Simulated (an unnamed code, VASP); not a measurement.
One calculation of CdTe, two programs

The input INCAR:

```
SYSTEM = CdTe
PREC = Accurate ; ENCUT = 520
EDIFF = 1E-6 ; ISMEAR = -1
SIGMA = 0.05 ; LREAL = .False.
LASPH = .True. ; NELM = 100
ALGO = Normal ; ISIF = 2
LWAVE = .False. ; LCHARG = .False.
GGA = PS ; NBANDS = 26
```

KPOINTS

```
regular mesh
0
Gamma
  9 9 6
  0 0 0
```

POSCAR

```
CdTe
1.0
    3.1265968200     -3.1565011800      0.0000000000
    3.1265968200      3.1565011800      0.0000000000
    0.0000000000      0.0000000000      6.0906520000
Cd Te
2 2
Direct
    0.2770300000      0.7229700000      0.7500000000
    0.7229700000      0.2770300000      0.2500000000
    0.7661370000      0.2338630000      0.7500000000
    0.2338630000      0.7661370000      0.2500000000
```

Input for the unnamed code:

```yaml
crystal:
  lattice:
    - [3.12659682, -3.15650118, 0.0]
    - [3.12659682, 3.15650118, 0.0]
    - [0.0, 0.0, 6.090652]
  atoms:
    - { symbol: Cd, position: [0.27703, 0.72297, 0.75] }
    - { symbol: Cd, position: [0.72297, 0.27703, 0.25] }
    - { symbol: Te, position: [0.766137, 0.233863, 0.75] }
    - { symbol: Te, position: [0.233863, 0.766137, 0.25] }
kpoints:
  mp_grid: { grid: [9, 9, 6] }
  band_path:
    path:
      - [0.0, 0.0, 0.0]
      - [-0.5, 0.5, 0.0]
      - [-0.4952854913, 0.5047145087, 0.0]
      - [0.4952854913, 0.4952854913, 0.0]
      - [0.0, 0.0, 0.0]
      - [0.0, 0.0, 0.5]
      - [0.4952854913, 0.4952854913, 0.5]
      - [-0.4952854913, 0.5047145087, 0.5]
      - [-0.5, 0.5, 0.5]
    npoints: 5
scf:
  occupations: { method: fermi_dirac, width: 0.05 }
hamiltonian:
  xc: pbesol
  pseudopotentials: { kind: all_electron, lapw: { basis_error: 0.001 } }
output:
  forces: true
  stress: true
  eigenvalues: true
```

Change from the starting cell: equal xx and yy strain of +2 %.

Alike in both runs: task single point; functional PBEsol; k mesh 9 × 9 × 6; occupations fermi-dirac, width 0.05 eV; no spin polarisation.

```csv
,VASP,unnamed code
version,VASP 6.6.1,unnamed code
potentials or method,"VASP PAW PBE potentials, release 64 (Cd, Te), cutoff 520 eV","all-electron LAPW, scalar-relativistic"
```

The unnamed code gave:

* pressure (GPa): -4.5
* traceless stress, the component that is largest in VASP (GPa): 0.58
* rms of the force components (eV/Å): 0.038

Question: What did VASP give for the same quantities?

Answer: Pressure (GPa): -4.4; traceless stress, the component that is largest in VASP (GPa): 0.60; rms of the force components (eV/Å): 0.035.

VASP's potentials were made for PBE, not for PBEsol. Atom by atom the forces differ by 0.003 eV/Å (rms over components). The unnamed code ran all-electron here, and VASP with PAW potentials.

Neither program's run includes spin-orbit coupling.

How long it took:

- unnamed code: 133 s of wall time on 1 thread of an Arm Neoverse V1, started by `dft run input.yaml --threads 1 --pin off --max-ram 6144MiB --backend cpu --events-out ev --progress --plain --runs-dir out`.

Each time is that of a single run on a shared host, so it is rough. A run may also have computed things that aren't shown. The unnamed code was a development build.
